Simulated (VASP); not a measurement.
# Mn (P6_3/mmc) in VASP: notebook, part 2 of 2

VASP 6.6.1.

### 3 Single point, PBE

This run uses another cell than the first one, of 10.75 Å³/atom, 1.111 times its volume.

INCAR reads:

```
  ALGO = Fast
  EDIFF = 1E-7
  ENCUT = 520
  GGA = PE
  ISIF = 2
  ISMEAR = 0
  LASPH = T
  LCHARG = F
  LREAL = F
  LWAVE = F
  NBANDS = 20
  NELM = 60
  PREC = Accurate
  SIGMA = 0.05
```

KPOINTS reads:

```
k-points
0
Gamma
  15 15 8
```

POSCAR reads:

```
Mn
1.0
    2.4836457705      0.0000000000      0.0000000000
   -1.2418228852      2.1509003313      0.0000000000
    0.0000000000      0.0000000000      4.0261950000
Mn
2
Direct
    0.6666666700      0.3333333300      0.7500000000
    0.3333333300      0.6666666700      0.2500000000
```

Potentials or basis: VASP PAW PBE potentials, release 64 (Mn_pv).

Launch:

```sh
cat potpaw_PBE.64/Mn_pv/POTCAR > POTCAR
mpirun -np 1 vasp_std > vasp.out
```

OUTCAR:

```text
EDIFF = 1E-7
   ENCUT = 520
   GGA = PE
   ISIF = 2
   ISMEAR = 0
   LASPH = T
   LREAL = F
   NELM = 60
   PREC = Accurate

 ion  position               nearest neighbor table
   1  0.667  0.333  0.750-   2 2.47   2 2.47   2 2.47   2 2.47   2 2.47   2 2.47
   2  0.333  0.667  0.250-   1 2.47   1 2.47   1 2.47   1 2.47   1 2.47   1 2.47

  LATTYP: Found a hexagonal cell.
 ALAT       =     2.4836457705
 C/A-ratio  =     1.6210826229

  Lattice vectors:

 A1 = (   2.4836457705,   0.0000000000,   0.0000000000)
 A2 = (  -1.2418228852,   2.1509003313,   0.0000000000)
 A3 = (   0.0000000000,   0.0000000000,   4.0261950000)

Analysis of symmetry for initial positions (statically):
=====================================================================
 Subroutine PRICEL returns:
 Original cell was already a primitive cell.

 Routine SETGRP: Setting up the symmetry group for a
 hexagonal supercell.

 Subroutine GETGRP returns: Found 24 space group operations
 (whereof 12 operations were pure point group operations)
 out of a pool of 24 trial point group operations.

The static configuration has the point symmetry D_3d.
 The point group associated with its full space group is D_6h.

Analysis of symmetry for dynamics (positions and initial velocities):
=====================================================================
 Subroutine PRICEL returns:
 Original cell was already a primitive cell.

 Routine SETGRP: Setting up the symmetry group for a
 hexagonal supercell.

 Subroutine GETGRP returns: Found 24 space group operations
 (whereof 12 operations were pure point group operations)
 out of a pool of 24 trial point group operations.

The dynamic configuration has the point symmetry D_3d.
 The point group associated with its full space group is D_6h.

 Subroutine INISYM returns: Found 24 space group operations
 (whereof 12 operations are pure point group operations),
 and found     1 'primitive' translations

----------------------------------------------------------------------------------------

                                     Primitive cell

  volume of cell :      21.5082

  direct lattice vectors                    reciprocal lattice vectors
     2.483645770  0.000000000  0.000000000     0.402633907  0.232460795  0.000000000
    -1.241822885  2.150900331  0.000000000     0.000000000  0.464921589  0.000000000
     0.000000000  0.000000000  4.026195000     0.000000000  0.000000000  0.248373464

  length of vectors
     2.483645770  2.483645771  4.026195000     0.464921589  0.464921589  0.248373464

  position of ions in fractional coordinates (direct lattice)
     0.666666670  0.333333330  0.750000000
     0.333333330  0.666666670  0.250000000

  ion indices of the primitive-cell ions
   primitive index   ion index
                 1           1
                 2           2

----------------------------------------------------------------------------------------

 KPOINTS: k-points

Automatic generation of k-mesh.
 Grid dimensions read from file:
 generate k-points for:   15   15    8

 Generating k-lattice:

  Cartesian coordinates                     Fractional coordinates (reciprocal lattice)
     0.026842260  0.015497386  0.000000000     0.066666667  0.000000000  0.000000000
     0.000000000  0.030994773  0.000000000     0.000000000  0.066666667  0.000000000
     0.000000000  0.000000000  0.031046683     0.000000000  0.000000000  0.125000000

  Length of vectors
     0.030994773  0.030994773  0.031046683

  Shift w.r.t. Gamma in fractional coordinates (k-lattice)
     0.000000000  0.000000000  0.000000000

 Subroutine IBZKPT returns following result:
 ===========================================

 Found    135 irreducible k-points:

 Following reciprocal coordinates:
            Coordinates               Weight
  0.000000  0.000000  0.000000      1.000000
  0.066667  0.000000  0.000000      6.000000
  0.133333  0.000000  0.000000      6.000000
  0.200000  0.000000  0.000000      6.000000
  0.266667  0.000000  0.000000      6.000000
  0.333333  0.000000  0.000000      6.000000
[... 16 lines left out ...]
  0.333333  0.200000  0.000000     12.000000
  0.400000  0.200000  0.000000      6.000000
 [... further k-points ...]
   k-points           NKPTS =    135   k-points in BZ     NKDIM =    135   number of bands    NBANDS=     20
   number of dos      NEDOS =    301   number of ions     NIONS =      2
   total plane-waves  NPLWV =   9720
   dimension x,y,z NGX =    18 NGY =   18 NGZ =   30
   dimension x,y,z NGXF=    36 NGYF=   36 NGZF=   60
   ions per type =               2
   NGX,Y,Z   is equivalent  to a cutoff of  12.05, 12.05, 12.39 a.u.
   NGXF,Y,Z  is equivalent  to a cutoff of  24.10, 24.10, 24.77 a.u.
 SYSTEM =  unknown system
   PREC   = accura    normal or accurate (medium, high low for compatibility)
   ISTART =      0    job   : 0-new  1-cont  2-samecut
   ICHARG =      2    charge: 1-file 2-atom 10-const
   ISPIN  =      1    spin polarized calculation?
   LNONCOLLINEAR =      F non collinear calculations
   LSORBIT =      F    spin-orbit coupling
   LASPH  =      T    aspherical Exc in radial PAW
   ENCUT  =  520.0 eV  38.22 Ry    6.18 a.u.   4.62  4.62  7.49*2*pi/ulx,y,z
   NELM   =     60;   NELMIN=  2; NELMDL= -5     # of ELM steps
   EDIFF  = 0.1E-06   stopping-criterion for ELM
   LREAL  =      F    real-space projection
   EDIFFG = 0.1E-05   stopping-criterion for IOM
   NSW    =      0    number of steps for IOM
   IBRION =     -1    ionic relax: 0-MD 1-quasi-New 2-CG
   NFREE  =      0    steps in history (QN), initial steepest desc. (CG)
   ISIF   =      2    stress and relaxation
   ISYM   =      2    0-nonsym 1-usesym 2-fastsym
   POTIM  = 0.5000    time-step for ionic-motion
   TEBEG  =    0.0;   TEEND  =   0.0 temperature during run
   PSTRESS=    0.0 pullay stress
   NELECT =      26.0000    total number of electrons
   NUPDOWN=      -1.0000    fix difference up-down
   EMIN   =  10.00;   EMAX   =-10.00  energy-range for DOS
   EFERMI =   0.00;   METHOD = LEGACY
   ISMEAR =     0;   SIGMA  =   0.05  broadening in eV -4-tet -1-fermi 0-gaus
   EFERMI_NEDOS =   21; number of points for ismear=-14 and -15
   IALGO  =     68    algorithm
   IMIX   =      4    mixing-type and parameters
     AMIX     =   0.40;   BMIX     =  1.00
     AMIX_MAG =   1.60;   BMIX_MAG =  1.00
  volume/ion in A,a.u.               =      10.75        72.57
  Fermi-wavevector in a.u.,A,eV,Ry     =   1.743938  3.295565 41.379665  3.041320
  Thomas-Fermi vector in A             =   2.815914
   LORBIT       =      0    0 simple, 1 ext, 2 COOP (PROOUT), +10 PAW based schemes
   GGA     = PE    functional components
   LHFCALC =     F    Hartree Fock is set to
   AEXX    =    0.0000 exact exchange contribution
   IVDW    =     0    specifies the selected vdW correction
   LEPSILON=     F    determine dielectric tensor
   LRPA    =     F    only Hartree local field effects (RPA)
 non-spin polarized calculation
 RMM-DIIS sequential band-by-band and
 Gauss-broadening in eV      SIGMA  =   0.05
  energy-cutoff  :      520.00
  volume of cell :       21.51
 maximum number of plane-waves:       590
   NGX =  9   NGY =  9   NGZ = 15

 number of electron      26.0000029 magnetization

 Free energy of the ion-electron system (eV)
  ---------------------------------------------------
  ext. energy  EPLUGINS =         0.00000000
  ---------------------------------------------------
  free energy    TOTEN  =       -17.88980417 eV

  energy without entropy =      -17.88644950  energy(sigma->0) =      -17.88812684

 E-fermi :  10.3382     XC(G=0): -14.0159

 val. band max:       10.3332477330   @ k =   0.0667   0.0000   0.0000
 cond. band min:      10.3394228867   @ k =   0.2000   0.0000   0.2500
 fundamental gap:      0.0061751537
 Fermi energy:        10.3381740896

 k-point     1 :       0.0000    0.0000    0.0000
  band No.  band energies     occupation
      1     -37.9229      2.00000
      2     -37.2614      2.00000
      3     -37.2614      2.00000
      4     -37.1581      2.00000
      5     -37.1581      2.00000
      6     -37.1538      2.00000
[... 12 lines left out ...]
     19      19.6046      0.00000
     20      31.1182      0.00000

 k-point     2 :       0.0667    0.0000    0.0000
  band No.  band energies     occupation
      1     -37.9119      2.00000
      2     -37.2858      2.00000
      3     -37.2692      2.00000
      4     -37.1835      2.00000
      5     -37.1617      2.00000
      6     -37.1579      2.00000
[... 498 lines left out ...]
 k-point    24 :       0.4000    0.2000    0.0000
  band No.  band energies     occupation
      1     -37.7721      2.00000
      2     -37.6498      2.00000
      3     -37.5347      2.00000
      4     -37.5281      2.00000
      5     -37.3804      2.00000
      6     -37.3747      2.00000
[... 12 lines left out ...]
     19      21.4208      0.00000
     20      23.4812      0.00000

 [... further k-points ...]
[... 5 lines left out ...]
  --------------------------------------------------------------------------------------
  -------------------------------------------------------------------------------------
  Total       -0.2027319     -0.2027319     -0.1594828     -0.0000000      0.0000000     -0.0000000
  in kB      -15.1017706    -15.1017706    -11.8800864     -0.0000000      0.0000000     -0.0000000
  external PRESSURE =     -14.0278759 kB  Pullay stress =       0.0000000 kB

 VOLUME and BASIS-vectors are now :
 -----------------------------------------------------------------------------
  energy-cutoff  :      520.00
  volume of cell :       21.51
      direct lattice vectors                 reciprocal lattice vectors
     2.483645770  0.000000000  0.000000000     0.402633907  0.232460795  0.000000000
    -1.241822885  2.150900331  0.000000000     0.000000000  0.464921589  0.000000000
     0.000000000  0.000000000  4.026195000     0.000000000  0.000000000  0.248373464

 POSITION                                       TOTAL-FORCE (eV/Angst)
 -----------------------------------------------------------------------------------
      1.24182      0.71697      3.01965        -0.000000      0.000000      0.000000
     -0.00000      1.43393      1.00655         0.000000     -0.000000      0.000000
 -----------------------------------------------------------------------------------
    total drift:                               -0.000002      0.000001     -0.000000

  FREE ENERGIE OF THE ION-ELECTRON SYSTEM (eV)
  ---------------------------------------------------
  free  energy   TOTEN  =       -17.8898041732 eV

  energy  without entropy=      -17.8864494983  energy(sigma->0) =      -17.88812684
```

Wall time 59 s (1 thread of AMD EPYC 7R13, shared host); peak memory 0.13 GiB.

Results:

| Quantity | Value |
| --- | --- |
| Free energy | -17.8898 eV |
| Pressure | -1.4 GPa |
| Band gap on the k mesh | zero (band 13 reaches 11.23 eV, above the bottom of band 14 at 9.33 eV) |

Caveat: the run has no spin polarisation.

### 4 Single point, PBE

This run uses another cell than the first one, of 10.75 Å³/atom, 1.111 times its volume.

INCAR reads:

```
SYSTEM = Mn
ALGO     = Normal         ! electronic algorithm
EDIFF    = 1E-6           ! SCF threshold, eV
ENCUT    = 520            ! plane-wave cutoff, eV
GGA      = PE             ! functional
ISIF     = 2              ! what is computed and relaxed
ISMEAR   = 0              ! smearing method
LASPH    = .True.         ! aspherical terms in the spheres
LCHARG   = .True.         ! write CHGCAR
LELF     = .True.         ! ELF
LREAL    = .False.        ! projectors in reciprocal space
LVHAR    = .True.       
LWAVE    = .False.        ! write WAVECAR
NBANDS   = 20             ! bands
NELM     = 80             ! most SCF steps
PREC     = Accurate       ! precision mode
SIGMA    = 0.05           ! smearing width, eV
```

KPOINTS reads:

```
k-points
0
Gamma
  15 15 8
  0 0 0
```

POSCAR is that of step 3.

Launch:

```sh
cat potpaw_PBE.64/Mn_pv/POTCAR > POTCAR
mpirun -np 1 vasp_std > vasp.out
```

Wall time 46 s (1 thread of AMD EPYC 7R13, shared host); peak memory 0.13 GiB.

It converged, with:

```yaml
Free_energy: -17.8898 eV
Pressure: -1.4 GPa
Band_gap_on_the_k_mesh: zero (band 13 reaches 11.23 eV, above the bottom of band 14 at 9.33 eV)
```

Stress tensor (GPa, compression positive):
```
-1.48  0.00  0.00
 0.00 -1.48  0.00
 0.00  0.00 -1.16
```

Levels at points of the mesh, in eV from the Fermi level:
| k point | band 10 | band 11 | band 12 | band 13 | band 14 | band 15 | band 16 | band 17 |
| --- | --- | --- | --- | --- | --- | --- | --- | --- |
| (0.00, 0.00, 0.00) | -0.93 | -0.93 | -0.46 | -0.46 | 0.07 | 0.07 | 0.73 | 1.61 |
| (0.00, 0.00, 0.50) | -1.53 | -1.01 | -1.01 | -1.01 | -1.01 | 1.19 | 1.19 | 1.19 |

Caveat: the run has no spin polarisation. Spin polarisation is off, so any magnetic state and its effect on volume and gap are missing.
